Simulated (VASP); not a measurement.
# TiS2 (g.b) in VASP: single point with PBEsol+D3(BJ)

Aim: the single point of TiS2 (g.b) with PBEsol+D3(BJ).

Program: VASP 6.6.1. These are calculated values, not measurements. Logs are shortened: lines on timing, memory, paths and dates and some standing lists are left out, and cuts for length are marked.

### 1 The cell of the first run

The cell holds a slab with vacuum, 3 atoms: a = 3.280 Å, b = 3.280 Å, c = 24.420 Å, α = 90.00°, β = 90.00°, γ = 120.00°.

### 2 Single point, PBEsol+D3(BJ)

File INCAR:

```
SYSTEM = TiS2
ALGO = Normal ; DIPOL = 0.5 0.5 0.626
EDIFF = 1E-6 ; ENCUT = 400
GGA = PS ; GGA_COMPAT = .FALSE.
IDIPOL = 3 ; ISIF = 2
ISMEAR = 0 ; IVDW = 12
LASPH = .TRUE. ; LCHARG = .FALSE.
LDIPOL = .TRUE. ; LREAL = .FALSE.
LWAVE = .FALSE. ; NBANDS = 19
NELM = 120 ; NELMDL = -8
PREC = Accurate ; SIGMA = 0.04
```

File KPOINTS:

```
k-points
0
G
  12 12 1
  0 0 0
```

File POSCAR:

```
TiS2
1.0
    3.2803609098      0.0000000000      0.0000000000
   -1.6401804549      2.8408758815      0.0000000000
    0.0000000000      0.0000000000     24.4200000000
S Ti
2 1
Direct
    0.3333333333      0.6666666667      0.5667247941
    0.0000000000      0.0000000000      0.6853288477
    0.6666666667      0.3333333333      0.6260406395
```

Potentials or basis: VASP PAW PBE potentials, release 64 (S, Ti_sv).

Started as:

```
cat potpaw_PBE.64/S/POTCAR potpaw_PBE.64/Ti_sv/POTCAR > POTCAR
mpirun -np 1 vasp_std > vasp.out
```

OUTCAR:

```text
SYSTEM = TiS2
   EDIFF = 1E-6
   ENCUT = 400
   GGA = PS
   ISIF = 2
   ISMEAR = 0
   IVDW = 12
   LASPH = .TRUE.
   LREAL = .FALSE.
   NELM = 120
   NELMDL = -8
   PREC = Accurate
 IVDW          = 12

 ion  position               nearest neighbor table
   1  0.333  0.667  0.567-   3 2.38   3 2.38   3 2.38
   2  0.000  0.000  0.685-   3 2.38   3 2.38   3 2.38
   3  0.667  0.333  0.626-   2 2.38   2 2.38   2 2.38   1 2.38   1 2.38   1 2.38

  LATTYP: Found a hexagonal cell.
 ALAT       =     3.2803609098
 C/A-ratio  =     7.4443028287

  Lattice vectors:

 A1 = (   3.2803609098,   0.0000000000,   0.0000000000)
 A2 = (  -1.6401804549,   2.8408758815,   0.0000000000)
 A3 = (   0.0000000000,   0.0000000000,  24.4200000000)

Analysis of symmetry for initial positions (statically):
=====================================================================
 Subroutine PRICEL returns:
 Original cell was already a primitive cell.

 Routine SETGRP: Setting up the symmetry group for a
 hexagonal supercell.

 Subroutine GETGRP returns: Found  6 space group operations
 (whereof  6 operations were pure point group operations)
 out of a pool of 24 trial point group operations.

The static configuration has the point symmetry C_3v.

Analysis of symmetry for dynamics (positions and initial velocities):
=====================================================================
 Subroutine PRICEL returns:
 Original cell was already a primitive cell.

 Routine SETGRP: Setting up the symmetry group for a
 hexagonal supercell.

 Subroutine GETGRP returns: Found  6 space group operations
 (whereof  6 operations were pure point group operations)
 out of a pool of 24 trial point group operations.

The dynamic configuration has the point symmetry C_3v.

 Subroutine INISYM returns: Found  6 space group operations
 (whereof  6 operations are pure point group operations),
 and found     1 'primitive' translations

----------------------------------------------------------------------------------------

                                     Primitive cell

  volume of cell :     227.5724

  direct lattice vectors                    reciprocal lattice vectors
     3.280360910  0.000000000  0.000000000     0.304844506  0.176002057  0.000000000
    -1.640180455  2.840875882  0.000000000     0.000000000  0.352004115  0.000000000
     0.000000000  0.000000000 24.420000000     0.000000000  0.000000000  0.040950041
[... 85 lines left out ...]
   NFREE  =      0    steps in history (QN), initial steepest desc. (CG)
   ISIF   =      2    stress and relaxation
   ISYM   =      2    0-nonsym 1-usesym 2-fastsym
   POTIM  = 0.5000    time-step for ionic-motion
   TEBEG  =    0.0;   TEEND  =   0.0 temperature during run
   PSTRESS=    0.0 pullay stress
   NELECT =      24.0000    total number of electrons
   NUPDOWN=      -1.0000    fix difference up-down
   EMIN   =  10.00;   EMAX   =-10.00  energy-range for DOS
   EFERMI =   0.00;   METHOD = LEGACY
   ISMEAR =     0;   SIGMA  =   0.04  broadening in eV -4-tet -1-fermi 0-gaus
   EFERMI_NEDOS =   21; number of points for ismear=-14 and -15
   IALGO  =     38    algorithm
   IMIX   =      4    mixing-type and parameters
     AMIX     =   0.40;   BMIX     =  1.00
     AMIX_MAG =   1.60;   BMIX_MAG =  1.00
  volume/ion in A,a.u.               =      75.86       511.91
  Fermi-wavevector in a.u.,A,eV,Ry     =   0.773462  1.461630  8.139587  0.598243
  Thomas-Fermi vector in A             =   1.875311
   LORBIT       =      0    0 simple, 1 ext, 2 COOP (PROOUT), +10 PAW based schemes
   GGA     = PS    functional components
   LHFCALC =     F    Hartree Fock is set to
   AEXX    =    0.0000 exact exchange contribution
   IVDW    =    12    specifies the selected vdW correction
   LEPSILON=     F    determine dielectric tensor
   LRPA    =     F    only Hartree local field effects (RPA)
 non-spin polarized calculation
 Gauss-broadening in eV      SIGMA  =   0.04
  energy-cutoff  :      400.00
  volume of cell :      227.57
 maximum number of plane-waves:      4183
 NGX is ok and might be reduce to    24
   NGX = 11   NGY = 11   NGZ = 79

 dipolmoment           0.000000      0.000000      0.000025 electrons x Angstroem

 number of electron      23.9999993 magnetization

 dipolmoment           0.000000      0.000000     -0.000090 electrons x Angstroem

 Free energy of the ion-electron system (eV)
  ---------------------------------------------------
  ext. energy  EPLUGINS =         0.00000000
  ---------------------------------------------------
  free energy    TOTEN  =       -21.03784579 eV

  energy without entropy =      -21.03716161  energy(sigma->0) =      -21.03750370

 E-fermi :  -2.9832     XC(G=0):  -2.9109

 val. band max:       -2.9899118736   @ k =   0.5000   0.0000   0.0000
 cond. band min:      -2.9336167153   @ k =   0.4167  -0.0000   0.0000
 fundamental gap:      0.0562951583
 Fermi energy:        -2.9831871142

 k-point     1 :       0.0000    0.0000    0.0000
  band No.  band energies     occupation
      1     -60.0626      2.00000
      2     -36.4369      2.00000
      3     -36.3489      2.00000
      4     -36.3489      2.00000
      5     -16.7457      2.00000
      6     -15.5144      2.00000
[... 395 lines left out ...]
      6     -14.7299      2.00000
[... 11 lines left out ...]
     18       4.7592      0.00000
     19       5.5101      0.00000

------------------------ aborting loop because EDIFF is reached ----------------------------------------

 vacuum level on the upper side and lower side of the slab       (xc-potential included)        -0.008        -0.007

 Edisp (eV)   -0.66215

 E8    (eV) :    -0.4341

  FORCE on cell =-STRESS in cart. coord.  units (eV):
  Direction    XX          YY          ZZ          XY          YZ          ZX
  --------------------------------------------------------------------------------------
  -------------------------------------------------------------------------------------
  Total       0.73759     0.73759    -0.02096     0.00000    -0.00000     0.00000
  in kB       5.19286     5.19286    -0.14753     0.00000    -0.00000     0.00000
  external pressure =        3.41 kB  Pullay stress =        0.00 kB

 VOLUME and BASIS-vectors are now :
 -----------------------------------------------------------------------------
  energy-cutoff  :      400.00
  volume of cell :      227.57
      direct lattice vectors                 reciprocal lattice vectors
     3.280360910  0.000000000  0.000000000     0.304844506  0.176002057  0.000000000
    -1.640180455  2.840875882  0.000000000     0.000000000  0.352004115  0.000000000
     0.000000000  0.000000000 24.420000000     0.000000000  0.000000000  0.040950041

 POSITION                                       TOTAL-FORCE (eV/Angst)
 -----------------------------------------------------------------------------------
     -0.00000      1.89392     13.83942         0.000000      0.000000     -0.024834
      0.00000      0.00000     16.73573         0.000000      0.000000      0.030227
      1.64018      0.94696     15.28791        -0.000000     -0.000000     -0.005393
 -----------------------------------------------------------------------------------
    total drift:                               -0.000000      0.000000     -0.001075

  FREE ENERGIE OF THE ION-ELECTRON SYSTEM (eV)
  ---------------------------------------------------
  free  energy   TOTEN  =       -21.6999963501 eV

  energy  without entropy=      -21.6993121677  energy(sigma->0) =      -21.69965426

 vacuum level on the upper side and lower side of the slab         2.763         2.765
```

OSZICAR:

```text
N       E                     dE             d eps       ncg     rms          rms(c)
DAV:   1     0.161149264123E+03    0.16115E+03   -0.10105E+04   874   0.825E+02
DAV:   2    -0.454838098633E+00   -0.16160E+03   -0.15757E+03   923   0.237E+02
DAV:   3    -0.233565139876E+02   -0.22902E+02   -0.22657E+02  1227   0.802E+01
DAV:   4    -0.243753394646E+02   -0.10188E+01   -0.10158E+01   987   0.158E+01
[... 18 lines left out ...]
DAV:  23    -0.210378008318E+02   -0.45227E-04   -0.16917E-06   708   0.630E-03    0.278E-03
DAV:  24    -0.210378304995E+02   -0.29668E-04   -0.23343E-06   740   0.954E-03    0.353E-03
DAV:  25    -0.210378400358E+02   -0.95363E-05   -0.42510E-07   693   0.370E-03    0.129E-03
DAV:  26    -0.210378451378E+02   -0.51020E-05   -0.25811E-07   668   0.173E-03    0.958E-04
DAV:  27    -0.210378457926E+02   -0.65479E-06   -0.17238E-08   523   0.834E-04
   1 F= -.21699996E+02 E0= -.21699654E+02  d E =-.684182E-03
```

It took 90 s on 1 thread of Intel Xeon Platinum 8375C at 2.90GHz (Ice Lake), shared host; peak memory 0.3 GiB.

What came out:

```
Free energy                : -21.7000 eV
Largest force              : 0.030 eV/Å
Band gap on the k mesh     : zero (band 12 reaches -2.55 eV, above the bottom of band 13 at -2.99 eV)
Dispersion energy per atom : -0.221 eV
```

Forces in eV/Å, atoms in the order of the input:
```
S    0.000  0.000 -0.025
S    0.000  0.000  0.030
Ti   0.000  0.000 -0.005
```

Caveat: the PAW data sets were made with another functional, which shifts forces and pressure a little.
